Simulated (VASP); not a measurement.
Write the native input for VASP 6.6.1 that does the following.

| Property | Result |
| --- | --- |
| Task | relaxation of cell and atoms |
| Functional | PBE |
| Potentials or basis | VASP PAW PBE potentials, release 64 (As, Se) |
| Cutoff | 600 eV |
| k mesh | 8 × 8 × 8 |
| Occupations | gaussian, width 0.1 eV |
| Spin | no spin polarisation |
| Dipole correction | no |
| Further INCAR settings | ALGO = Normal; EDIFF = 1e-06; IBRION = 2; EDIFFG = -0.01; NSW = 100; ISIF = 3 |

The structure of AsSe2 lies in POSCAR:

```
AsSe2
1.0
    0.0000000000      4.0284633368      4.0284633368
    4.0284633368      0.0000000000      4.0284633368
    4.0284633368      4.0284633368      0.0000000000
As Se
2 4
Direct
    0.0000000000      0.0000000000      0.0000000000
    0.2500000000      0.2500000000      0.2500000000
    0.6250000000      0.1250000000      0.6250000000
    0.6250000000      0.6250000000      0.1250000000
    0.1250000000      0.6250000000      0.6250000000
    0.6250000000      0.6250000000      0.6250000000
```

The cell was generated, and may not be a known phase.

The input as run:

INCAR

```
PREC = Accurate
ENCUT = 600
EDIFF = 1E-6
ISMEAR = 0
SIGMA = 0.1
LREAL = F
LASPH = T
NELM = 80
ALGO = Normal
ISIF = 3
LWAVE = F
LCHARG = F
GGA = PE
IBRION = 2
NSW = 100
EDIFFG = -0.01
```

KPOINTS

```
Automatic mesh
0
Gamma
  8 8 8
```

Potentials or basis: VASP PAW PBE potentials, release 64 (As, Se).

Command:

```console
$ cat potpaw_PBE.64/As/POTCAR potpaw_PBE.64/Se/POTCAR > POTCAR
$ mpirun -np 1 vasp_std > vasp.out
```

It gave:

* Relaxed volume: 21.29 Å³/atom
* Relaxed cell: a = 5.653 Å, b = 5.653 Å, c = 5.653 Å, α = 60.00°, β = 60.00°, γ = 60.00°
* Space group after relaxing (to 0.1 Å): Fd-3m (No. 227)
* Energy gained by relaxing: 2.3 meV/atom
* Ionic steps: 3
* Pressure after relaxing: 0.0 GPa
* Band gap on the k mesh: zero (bands 17 and 18 overlap by 1.54 eV)

It took 3.7 min on 1 thread of AMD EPYC 7R13 Processor (Zen 3), with other jobs on the host, peak memory 0.36 GiB.
